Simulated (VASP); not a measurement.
# Be2SeO4 (P-4m2) in VASP: relaxation of cell and atoms with PBE

Aim: the relaxation of cell and atoms of Be2SeO4 with PBE.

All numbers are computed with VASP 6.6.1; they aren't measurements. Logs are shortened: lines on timing, memory, paths and dates and some standing lists are left out, and cuts for length are marked.

### Step 1. The cell of the first run

Symmetry: P-4m2, No. 115, tetragonal system. The conventional cell has a = 3.526 Å, b = 3.526 Å, c = 6.402 Å, α = 90.00°, β = 90.00°, γ = 90.00°. Be (site symmetry 2mm) has 7 O at 2.09 to 2.73 Å and 1 Be at 2.23 Å within 2.8 Å. Se (site symmetry -4m2) has 8 O at 1.79 to 2.49 Å within 2.5 Å. O (site symmetry 2mm) has 2 Se at 1.79 Å and 2 O at 1.79 Å within 2.4 Å. O (site symmetry -4m2) has 4 O at 1.79 Å and 2 Be at 2.09 Å and 4 Se at 2.49 Å within 2.5 Å. O (site symmetry -4m2) has 8 Be at 2.73 Å and 2 Se at 3.20 Å and 8 O at 3.39 to 3.53 Å within 3.6 Å.

The cell was generated, and may not be a known phase.

### Step 2. Relaxation of cell and atoms, PBE

The input, INCAR:

```
ALGO = Normal
EDIFF = 1E-7
EDIFFG = -0.08
ENCUT = 600
GGA = PE
GGA_COMPAT = F
IBRION = 2
ISIF = 3
ISMEAR = 0
LASPH = T
LCHARG = F
LREAL = F
LWAVE = F
NELM = 120
NELMIN = 4
NSW = 36
PREC = Accurate
SIGMA = 0.15
```

The input, KPOINTS:

```
k-points
0
Gamma
  3 3 2
```

The input, POSCAR:

```
Be2SeO4
1.0
    3.5255372300      0.0000000000      0.0000000000
    0.0000000000      3.5255372300      0.0000000000
    0.0000000000      0.0000000000      6.4023785700
Be Se O
2 1 4
Direct
    0.0000000000      0.0000000000      0.1739195000
    0.0000000000      0.0000000000      0.8260805000
    0.5000000000      0.5000000000      0.5000000000
    0.0000000000      0.5000000000      0.5474032100
    0.5000000000      0.0000000000      0.4525967900
    0.0000000000      0.0000000000      0.5000000000
    0.5000000000      0.5000000000      0.0000000000
```

Potentials or basis: VASP PAW PBE potentials, release 64 (Be, Se, O).

The run is started by

```
> cat potpaw_PBE.64/Be/POTCAR potpaw_PBE.64/Se/POTCAR potpaw_PBE.64/O/POTCAR > POTCAR
> mpirun -np 1 vasp_std > vasp.out
```

OUTCAR:

```text
EDIFF = 1E-7
   EDIFFG = -0.08
   ENCUT = 600
   GGA = PE
   IBRION = 2
   ISIF = 3
   ISMEAR = 0
   LASPH = T
   LREAL = F
   NELM = 120
   NELMIN = 4
   NSW = 36
   PREC = Accurate

 ion  position               nearest neighbor table
   1  0.000  0.000  0.174-   6 2.09   2 2.23
   2  0.000  0.000  0.826-   6 2.09   1 2.23
   3  0.500  0.500  0.500-   4 1.79   5 1.79   5 1.79   4 1.79
   4  0.000  0.500  0.547-   3 1.79   6 1.79   6 1.79   3 1.79
   5  0.500  0.000  0.453-   3 1.79   6 1.79   3 1.79   6 1.79
   6  0.000  0.000  0.500-   4 1.79   5 1.79   4 1.79   5 1.79   1 2.09   2 2.09
   7  0.500  0.500  0.000-

  LATTYP: Found a simple tetragonal cell.
 ALAT       =     3.5255372300
 C/A-ratio  =     1.8160008397

  Lattice vectors:

 A1 = (   3.5255372300,   0.0000000000,   0.0000000000)
 A2 = (   0.0000000000,   3.5255372300,   0.0000000000)
 A3 = (   0.0000000000,   0.0000000000,   6.4023785700)

Analysis of symmetry for initial positions (statically):
=====================================================================
 Subroutine PRICEL returns:
 Original cell was already a primitive cell.

 Routine SETGRP: Setting up the symmetry group for a
 simple tetragonal supercell.

 Subroutine GETGRP returns: Found  8 space group operations
 (whereof  8 operations were pure point group operations)
 out of a pool of 16 trial point group operations.

The static configuration has the point symmetry D_2d.

Analysis of symmetry for dynamics (positions and initial velocities):
=====================================================================
 Subroutine PRICEL returns:
 Original cell was already a primitive cell.

 Routine SETGRP: Setting up the symmetry group for a
 simple tetragonal supercell.

 Subroutine GETGRP returns: Found  8 space group operations
 (whereof  8 operations were pure point group operations)
 out of a pool of 16 trial point group operations.

The dynamic configuration has the point symmetry D_2d.

 Subroutine INISYM returns: Found  8 space group operations
 (whereof  8 operations are pure point group operations),
 and found     1 'primitive' translations

----------------------------------------------------------------------------------------

                                     Primitive cell

  volume of cell :      79.5778

  direct lattice vectors                    reciprocal lattice vectors
     3.525537230  0.000000000  0.000000000     0.283644714  0.000000000  0.000000000
     0.000000000  3.525537230  0.000000000     0.000000000  0.283644714  0.000000000
     0.000000000  0.000000000  6.402378570     0.000000000  0.000000000  0.156191951

  length of vectors
     3.525537230  3.525537230  6.402378570     0.283644714  0.283644714  0.156191951

  position of ions in fractional coordinates (direct lattice)
     0.000000000  0.000000000  0.173919500
     0.000000000  0.000000000  0.826080500
     0.500000000  0.500000000  0.500000000
     0.000000000  0.500000000  0.547403210
     0.500000000  0.000000000  0.452596790
     0.000000000  0.000000000  0.500000000
     0.500000000  0.500000000  0.000000000

  ion indices of the primitive-cell ions
   primitive index   ion index
                 1           1
                 2           2
                 3           3
                 4           4
                 5           5
                 6           6
                 7           7

----------------------------------------------------------------------------------------

 KPOINTS: k-points

Automatic generation of k-mesh.
 Grid dimensions read from file:
 generate k-points for:    3    3    2

 Generating k-lattice:

  Cartesian coordinates                     Fractional coordinates (reciprocal lattice)
     0.094548238  0.000000000  0.000000000     0.333333333  0.000000000  0.000000000
     0.000000000  0.094548238  0.000000000     0.000000000  0.333333333  0.000000000
     0.000000000  0.000000000  0.078095976     0.000000000  0.000000000  0.500000000

  Length of vectors
     0.094548238  0.094548238  0.078095976

  Shift w.r.t. Gamma in fractional coordinates (k-lattice)
     0.000000000  0.000000000  0.000000000

 Subroutine IBZKPT returns following result:
 ===========================================

 Found      6 irreducible k-points:

 Following reciprocal coordinates:
            Coordinates               Weight
  0.000000  0.000000  0.000000      1.000000
  0.333333  0.000000  0.000000      4.000000
  0.333333  0.333333  0.000000      4.000000
  0.000000  0.000000  0.500000      1.000000
  0.333333  0.000000  0.500000      4.000000
  0.333333  0.333333  0.500000      4.000000
   k-points           NKPTS =      6   k-points in BZ     NKDIM =      6   number of bands    NBANDS=     21
   number of dos      NEDOS =    301   number of ions     NIONS =      7
   total plane-waves  NPLWV =  42336
   dimension x,y,z NGX =    28 NGY =   28 NGZ =   54
   dimension x,y,z NGXF=    56 NGYF=   56 NGZF=  108
   ions per type =               2   1   4
   NGX,Y,Z   is equivalent  to a cutoff of  13.20, 13.20, 14.02 a.u.
   NGXF,Y,Z  is equivalent  to a cutoff of  26.41, 26.41, 28.04 a.u.
 SYSTEM =  unknown system
   PREC   = accura    normal or accurate (medium, high low for compatibility)
   ISTART =      0    job   : 0-new  1-cont  2-samecut
   ICHARG =      2    charge: 1-file 2-atom 10-const
   ISPIN  =      1    spin polarized calculation?
   LNONCOLLINEAR =      F non collinear calculations
   LSORBIT =      F    spin-orbit coupling
   LASPH  =      T    aspherical Exc in radial PAW
   ENCUT  =  600.0 eV  44.10 Ry    6.64 a.u.   7.04  7.04 12.79*2*pi/ulx,y,z
   NELM   =    120;   NELMIN=  4; NELMDL= -5     # of ELM steps
   EDIFF  = 0.1E-06   stopping-criterion for ELM
   LREAL  =      F    real-space projection
   EDIFFG = -.8E-01   stopping-criterion for IOM
   NSW    =     36    number of steps for IOM
   IBRION =      2    ionic relax: 0-MD 1-quasi-New 2-CG
   NFREE  =      1    steps in history (QN), initial steepest desc. (CG)
   ISIF   =      3    stress and relaxation
   ISYM   =      2    0-nonsym 1-usesym 2-fastsym
   POTIM  = 0.5000    time-step for ionic-motion
   TEBEG  =    0.0;   TEEND  =   0.0 temperature during run
   PSTRESS=    0.0 pullay stress
   NELECT =      34.0000    total number of electrons
   NUPDOWN=      -1.0000    fix difference up-down
   EMIN   =  10.00;   EMAX   =-10.00  energy-range for DOS
   EFERMI =   0.00;   METHOD = LEGACY
   ISMEAR =     0;   SIGMA  =   0.15  broadening in eV -4-tet -1-fermi 0-gaus
   EFERMI_NEDOS =   21; number of points for ismear=-14 and -15
   IALGO  =     38    algorithm
   IMIX   =      4    mixing-type and parameters
     AMIX     =   0.40;   BMIX     =  1.00
     AMIX_MAG =   1.60;   BMIX_MAG =  1.00
  volume/ion in A,a.u.               =      11.37        76.72
  Fermi-wavevector in a.u.,A,eV,Ry     =   1.233021  2.330072 20.685493  1.520341
  Thomas-Fermi vector in A             =   2.367768
   LORBIT       =      0    0 simple, 1 ext, 2 COOP (PROOUT), +10 PAW based schemes
   GGA     = PE    functional components
   LHFCALC =     F    Hartree Fock is set to
   AEXX    =    0.0000 exact exchange contribution
   IVDW    =     0    specifies the selected vdW correction
   LEPSILON=     F    determine dielectric tensor
   LRPA    =     F    only Hartree local field effects (RPA)
 conjugate gradient relaxation of ions
 non-spin polarized calculation
 Gauss-broadening in eV      SIGMA  =   0.15
  energy-cutoff  :      600.00
  volume of cell :       79.58
 maximum number of plane-waves:      2666
   NGX = 15   NGY = 15   NGZ = 25

--------------------------------------- Ionic step        1  -------------------------------------------

 number of electron      34.0000008 magnetization

 Free energy of the ion-electron system (eV)
  ---------------------------------------------------
  ext. energy  EPLUGINS =         0.00000000
  ---------------------------------------------------
  free energy    TOTEN  =       -21.07167082 eV

  energy without entropy =      -20.95908808  energy(sigma->0) =      -21.01537945

 E-fermi :   4.3745     XC(G=0): -10.0512

 val. band max:        4.3583897410   @ k =   0.3333   0.3333   0.5000
 cond. band min:       4.3870712860   @ k =   0.3333   0.3333   0.0000
 fundamental gap:      0.0286815450
 Fermi energy:         4.3745034153

 k-point     1 :       0.0000    0.0000    0.0000
  band No.  band energies     occupation
      1     -21.0493      2.00000
      2     -15.8480      2.00000
      3     -12.8135      2.00000
      4     -12.0449      2.00000
      5      -7.8365      2.00000
      6      -7.8365      2.00000
[... 249 lines left out ...]
  FREE ENERGIE OF THE ION-ELECTRON SYSTEM (eV)
  ---------------------------------------------------
  free  energy   TOTEN  =       -25.9244349105 eV

  energy  without entropy=      -25.8487553174  energy(sigma->0) =      -25.88659511

 E-fermi :   4.5325     XC(G=0): -10.8407

 val. band max:        4.4743237060   @ k =   0.3333   0.3333   0.5000
 cond. band min:       4.5781802769   @ k =   0.3333   0.0000   0.5000
 fundamental gap:      0.1038565710
 Fermi energy:         4.5325133165

 k-point     1 :       0.0000    0.0000    0.0000
  band No.  band energies     occupation
      1     -20.6077      2.00000
      2     -13.7504      2.00000
      3     -11.9086      2.00000
      4     -11.3363      2.00000
      5      -9.2274      2.00000
      6      -5.7165      2.00000
[... 118 lines left out ...]
      5     -11.5091      2.00000
      6      -4.0548      2.00000
[... 13 lines left out ...]
     20       8.0953      0.00000
     21       9.8471      0.00000

[... ionic steps 4 to 27 ...]

--------------------------------------- Ionic step       28  -------------------------------------------

 number of electron      33.9999964 magnetization

------------------------ aborting loop because EDIFF is reached ----------------------------------------

  FORCE on cell =-STRESS in cart. coord.  units (eV):
  Direction    XX          YY          ZZ          XY          YZ          ZX
  --------------------------------------------------------------------------------------
  -------------------------------------------------------------------------------------
  Total       -0.7248046     -0.7248046     -1.2322245      0.0000000      0.0000000      0.0000000
  in kB      -13.3655688    -13.3655688    -22.7225130      0.0000000      0.0000000      0.0000000
  external PRESSURE =     -16.4845502 kB  Pullay stress =       0.0000000 kB
[... 67 lines left out ...]
  energy  without entropy=      -29.8008327263  energy(sigma->0) =      -29.82050835

--------------------------------------- Ionic step       30  -------------------------------------------

 number of electron      33.9999956 magnetization

 Free energy of the ion-electron system (eV)
  ---------------------------------------------------
  ext. energy  EPLUGINS =         0.00000000
  ---------------------------------------------------
  free energy    TOTEN  =       -29.84416871 eV

  energy without entropy =      -29.80426788  energy(sigma->0) =      -29.82421829

 E-fermi :   2.2804     XC(G=0):  -9.6722

 val. band max:        2.2425005595   @ k =   0.3333   0.3333   0.0000
 cond. band min:       2.4310440600   @ k =   0.3333   0.0000   0.0000
 fundamental gap:      0.1885435005
 Fermi energy:         2.2804083428

 k-point     1 :       0.0000    0.0000    0.0000
  band No.  band energies     occupation
      1     -18.6505      2.00000
      2     -15.3531      2.00000
      3     -15.2834      2.00000
      4     -13.4554      2.00000
      5      -8.2897      2.00000
      6      -5.8478      2.00000
[... 167 lines left out ...]
  FREE ENERGIE OF THE ION-ELECTRON SYSTEM (eV)
  ---------------------------------------------------
  free  energy   TOTEN  =       -29.8441687087 eV

  energy  without entropy=      -29.8042678807  energy(sigma->0) =      -29.82421829

 reached required accuracy - stopping structural energy minimisation
```

Wall time 11 min (1 thread of Intel Xeon 8481C, shared host); peak memory 0.21 GiB.

What came out:

```
Free energy                           : -29.8442 eV
Relaxed volume                        : 12.23 Å³/atom
Relaxed cell                          : a = 4.185 Å, b = 4.185 Å, c = 4.888 Å, α = 90.00°, β = 90.00°, γ = 90.00°
Space group after relaxing (to 0.1 Å) : P4/mmm (No. 123)
Pressure after relaxing               : -0.1 GPa
Largest force after relaxing          : 0.036 eV/Å
Band gap on the k mesh                : zero (bands 17 and 18 overlap by 1.54 eV)
```

Forces in eV/Å, atoms in the order of the input:
```
Be   0.000  0.000 -0.036
Be   0.000  0.000  0.036
Se   0.000  0.000  0.000
O    0.000  0.000  0.007
O    0.000  0.000 -0.007
O    0.000  0.000  0.000
O    0.000  0.000  0.000
```

Stress tensor (GPa, compression positive):
```
-0.03  0.00  0.00
 0.00 -0.03  0.00
 0.00  0.00 -0.22
```

Final structure:
```yaml
crystal:
  lattice:
    - [4.18485, 0.00000, 0.00000]
    - [0.00000, 4.18485, 0.00000]
    - [0.00000, 0.00000, 4.88827]
  atoms:
    - { symbol: Be, position: [0.00000, 0.00000, 0.20758] }
    - { symbol: Be, position: [0.00000, 0.00000, 0.79242] }
    - { symbol: Se, position: [0.50000, 0.50000, 0.50000] }
    - { symbol: O, position: [0.00000, 0.50000, 0.49908] }
    - { symbol: O, position: [0.50000, 0.00000, 0.50092] }
    - { symbol: O, position: [0.00000, 0.00000, 0.50000] }
    - { symbol: O, position: [0.50000, 0.50000, 0.00000] }
```

Levels at points of the mesh, in eV from the Fermi level:
| k point | band 12 | band 13 | band 14 | band 15 | band 16 | band 17 | band 18 | band 19 | band 20 | band 21 |
| --- | --- | --- | --- | --- | --- | --- | --- | --- | --- | --- |
| (0.00, 0.00, 0.00) | -2.29 | -1.65 | -1.36 | -0.91 | -0.91 | 1.08 | 1.08 | 3.52 | 5.67 | 5.67 |
| (0.00, 0.00, 0.50) | -2.36 | -1.12 | -1.12 | -1.07 | -0.89 | 1.09 | 1.09 | 1.09 | 4.46 | 4.46 |

Caveat: the k points lie up to 0.64 Å⁻¹ apart in the final cell, too coarse for converged energies and pressures of a metal; a cell axis changed by over 15 % at a fixed basis, so the end point is rough; the relaxation stopped at a loose force limit of 0.08 eV/Å, so its end isn't a converged minimum.

The gap in the log of VASP goes by the Fermi energy; the results here count the filled bands.